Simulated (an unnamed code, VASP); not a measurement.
SiNi: VASP beside the unnamed code

Contents of INCAR:

```
SYSTEM = SiNi
ALGO = Normal
EDIFF = 1E-6
ENCUT = 520
GGA = PS
ISIF = 2
ISMEAR = 0
LASPH = .TRUE.
LCHARG = .FALSE.
LREAL = .FALSE.
LWAVE = .FALSE.
NBANDS = 38
NELM = 80
PREC = Accurate
SIGMA = 0.15
```

The input KPOINTS:

```
k-points
0
G
  10 10 10
  0 0 0
```

POSCAR

```
SiNi
1.0
    4.4679769961      0.0000000000      0.0000000000
    0.0000000000      4.4679769961      0.0000000000
    0.0000000000      0.0000000000      4.4679769961
Si Ni
4 4
Direct
    0.8658474710      0.8658474710      0.8658474710
    0.6535354713      0.1535354713      0.3464645287
    0.3464645287      0.6535354713      0.1535354713
    0.1535354713      0.3464645287      0.6535354713
    0.1489904887      0.1489904887      0.1489904887
    0.3510095113      0.8510095113      0.6489904887
    0.6489904887      0.3510095113      0.8510095113
    0.8510095113      0.6489904887      0.3510095113
```

Input for the unnamed code:

```yaml
crystal:
  lattice:
    - [4.4679769961, 0.0, 0.0]
    - [0.0, 4.4679769961, 0.0]
    - [0.0, 0.0, 4.4679769961]
  atoms:
    - { symbol: Si, position: [0.865847471, 0.865847471, 0.865847471] }
    - { symbol: Si, position: [0.6535354713, 0.1535354713, 0.3464645287] }
    - { symbol: Si, position: [0.3464645287, 0.6535354713, 0.1535354713] }
    - { symbol: Si, position: [0.1535354713, 0.3464645287, 0.6535354713] }
    - { symbol: Ni, position: [0.1489904887, 0.1489904887, 0.1489904887] }
    - { symbol: Ni, position: [0.3510095113, 0.8510095113, 0.6489904887] }
    - { symbol: Ni, position: [0.6489904887, 0.3510095113, 0.8510095113] }
    - { symbol: Ni, position: [0.8510095113, 0.6489904887, 0.3510095113] }
basis:
  ecutwfc: 420
kpoints:
  mp_grid: { grid: [10, 10, 10] }
hamiltonian:
  xc: pbesol
scf:
  occupations: { method: gaussian, width: 0.15 }
output:
  forces: true
  stress: true
  eigenvalues: true
```

Alike in both runs: task single point; functional PBEsol; k mesh 10 × 10 × 10; occupations gaussian, width 0.15 eV; no spin polarisation.

|  | VASP | unnamed code |
| --- | --- | --- |
| version | VASP 6.6.1 | unnamed code |
| potentials or method | VASP PAW PBE potentials, release 64 (Si, Ni) | scalar-relativistic, plane waves, PAW |
| plane-wave cutoff (eV) | 520 | 420 |
| valence electrons in the cell | 56 | 88 |

The unnamed code gave:

```
gap on the k mesh at the Fermi level (eV)                     : none
pressure (GPa)                                                : 0.6
traceless stress, the component that is largest in VASP (GPa) : 0.71
rms of the force components (eV/Å)                            : 0.453
```

Question: Which values does VASP return?

Answer: gap on the k mesh at the Fermi level (eV): none; pressure (GPa): 0.9; traceless stress, the component that is largest in VASP (GPa): 0.71; rms of the force components (eV/Å): 0.459.

VASP's potentials were made for PBE, not for PBEsol. Atom by atom the forces differ by 0.006 eV/Å (rms over components). A gap of «none» marks a metal or a gap that the smearing closes. VASP's potentials hold 56 valence electrons a cell and the unnamed code's 88, so a difference there can come from the potentials and not from the codes.

Run times:

- unnamed code: 33 s of wall time on 2 threads of an Intel Xeon Platinum 8259CL (Skylake/Cascade Lake), started by `dft run input.yaml --threads 2 --pin off --max-ram 5120MiB --backend cpu --events-out ev --progress --plain --runs-dir out`.

Each time is that of a single run on a shared host, so it is rough. A run may also have computed things that aren't shown. The unnamed code was a development build.
